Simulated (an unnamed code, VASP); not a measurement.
# Cs in VASP and in the unnamed code

The input INCAR:

```
SYSTEM = Cs
PREC = Accurate ; ENCUT = 520
EDIFF = 1E-6 ; ISMEAR = -1
SIGMA = 0.08 ; LREAL = .False.
LASPH = .True. ; NELM = 80
ALGO = Normal ; ISIF = 2
LWAVE = .False. ; LCHARG = .False.
GGA = PS ; NBANDS = 16
```

File KPOINTS:

```
Automatic mesh
0
Gamma
  6 6 6
  0 0 0
```

File POSCAR:

```
Cs
1.0
    6.0449950640      0.0000000000      0.0000000000
    0.0000000000      6.0449950640      0.0000000000
    0.0000000000      0.0000000000      6.0449950640
Cs
2
Direct
    0.0000000000      0.0000000000      0.0000000000
    0.5000000000      0.5000000000      0.5000000000
```

Input for the unnamed code:

```yaml
crystal:
  lattice:
    - [6.044995064, 0.0, 0.0]
    - [0.0, 6.044995064, 0.0]
    - [0.0, 0.0, 6.044995064]
  atoms:
    - { symbol: Cs, position: [0.0, 0.0, 0.0] }
    - { symbol: Cs, position: [0.5, 0.5, 0.5] }
kpoints:
  mp_grid: { grid: [6, 6, 6] }
scf:
  occupations: { method: fermi_dirac, width: 0.08 }
hamiltonian:
  xc: pbesol
  pseudopotentials: { kind: all_electron, lapw: { basis_error: 0.001 } }
output:
  forces: true
  stress: true
  eigenvalues: true
```

Alike in both runs: task single point; functional PBEsol; k mesh 6 × 6 × 6; occupations fermi-dirac, width 0.08 eV; no spin polarisation.

```csv
,VASP,unnamed code
version,VASP 6.6.1,unnamed code
potentials or method,"VASP PAW PBE potentials, release 64 (Cs_sv), cutoff 520 eV","all-electron LAPW, scalar-relativistic"
```

|  | VASP | unnamed code | unnamed code less VASP |
| --- | --- | --- | --- |
| pressure (GPa) | 0.0 | 0.0 | +0.01 |

VASP's potentials were made for PBE, not for PBEsol. The unnamed code ran all-electron here, and VASP with PAW potentials.

Neither program's run includes spin-orbit coupling.

Time and hardware:

|  | VASP | unnamed code |
| --- | --- | --- |
| wall time | not given | 1.6 s |
| run on | 1 core | 2 threads |
| processor | AMD EPYC 9R45 (Zen 5) | Intel Xeon Platinum 8488C (Sapphire Rapids) |
| launch command | `mpirun -np 1 vasp_std > vasp.out` | `dft run input.yaml --threads 2 --pin off --max-ram 4096MiB --backend cpu --events-out ev --progress --plain --runs-dir out` |

Each time is that of a single run on a host shared with other jobs, which can slow it. A time includes anything else that the run computed. The unnamed code was a development build. These times show the scale of the cost.
